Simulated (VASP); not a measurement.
Here is a VASP 6.6.1 calculation.

Contents of POSCAR:

```
HgSb
1.0
    4.6180230940      0.0000000000      0.0000000000
   -2.3090115470      3.9993253147      0.0000000000
    0.0000000000      0.0000000000      3.1818049590
Hg Sb
1 1
Direct
    0.0000000000      0.0000000000      0.0000000000
    0.6666666667      0.3333333333      0.5000000000
```

The input INCAR.step1:

```
PREC = Accurate ; ENCUT = 550
ISMEAR = 0 ; SIGMA = 0.1
LREAL = False ; LASPH = True
NELM = 120 ; NBANDS = 16
GGA = PE ; ALGO = Normal
EDIFF = 1E-5 ; LWAVE = True
LCHARG = False ; GGA_COMPAT = False
```

Contents of INCAR.step2:

```
PREC = Accurate ; ENCUT = 550
EDIFF = 1E-6 ; ISMEAR = 0
SIGMA = 0.1 ; LREAL = False
LASPH = True ; NELM = 120
ALGO = Normal ; ISIF = 2
LWAVE = False ; LCHARG = False
METAGGA = R2SCAN ; LMIXTAU = True
NBANDS = 16 ; ISTART = 1
GGA_COMPAT = False
```

File KPOINTS:

```
regular mesh
0
Gamma
  6 6 6
```

Potentials or basis: VASP PAW PBE potentials, release 64 (Hg, Sb).

Launch:

```sh
$ cat potpaw_PBE.64/Hg/POTCAR potpaw_PBE.64/Sb/POTCAR > POTCAR
$ cp INCAR.step1 INCAR
$ mpirun -np 1 vasp_std > vasp.out
$ cp INCAR.step2 INCAR
$ mpirun -np 1 vasp_std > vasp.out
```

Q: Estimate the band gap on the k mesh.

A: Zero (an odd number of electrons rules out a gap without spin polarisation).

Q: Estimate the pressure.

A: 0.1 GPa.

Caveat: the PAW data sets were made with another functional, which shifts forces and pressure a little; spin-orbit coupling is left out, which moves the levels of the heavy elements; an odd number of electrons without spin polarisation forces a metal; a magnetic or distorted state may lie lower.

The r2SCAN single point behind this (2 atoms in its input) needed 2.1 min of wall time on one MPI rank of Intel Xeon (Emerald Rapids). The host was shared with other jobs.
